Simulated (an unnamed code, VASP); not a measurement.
# Sr: VASP beside the unnamed code

```
Sr
1.0
     4.43947    0.00000    0.00000
     0.00000    4.30764    0.00000
     0.00000    0.00000   14.38290
Sr
4
Direct
  0.25039 0.25000 0.88139
  0.24961 0.75000 0.38139
  0.75039 0.25000 0.61861
  0.74961 0.75000 0.11861
```

Alike in both runs: task single point; functional PBEsol; k mesh 4 × 4 × 2; occupations gaussian, width 0.1 eV; no spin polarisation.

|  | VASP | unnamed code |
| --- | --- | --- |
| version | VASP 6.6.1 | unnamed code |
| potentials or method | VASP PAW PBE potentials, release 64 (Sr_sv) | scalar-relativistic, plane waves, PAW |
| plane-wave cutoff (eV) | 520 | 420 |
| valence electrons in the cell | 40 | 40 |

```tsv
	VASP	unnamed code	unnamed code less VASP
gap on the k mesh at the Fermi level (eV)	none	none	-
pressure (GPa)	-1.8	-1.8	0.00
traceless stress, the component that is largest in VASP (GPa)	0.54	0.54	-0.003
rms of the force components (eV/Å)	0.098	0.097	-0.0006
```

VASP's potentials were made for PBE, not for PBEsol. Atom by atom the forces differ by 0.001 eV/Å (rms over components). A gap of «none» marks a metal or a gap that the smearing closes. With one functional, cell and mesh, what is left measures potentials, basis and numerics.

The k mesh is coarse, so the values compare programs but aren't converged.

Time and hardware:

- unnamed code: 7.1 s of wall time on 1 thread of an Arm Neoverse V2, started by `dft run input.yaml --threads 1 --pin off --max-ram 2560MiB --backend cpu --events-out ev --progress --plain --runs-dir out`.

Each run was timed once on a host shared with other jobs, which can slow it. A time includes anything else that the run computed. The unnamed code was a development build.
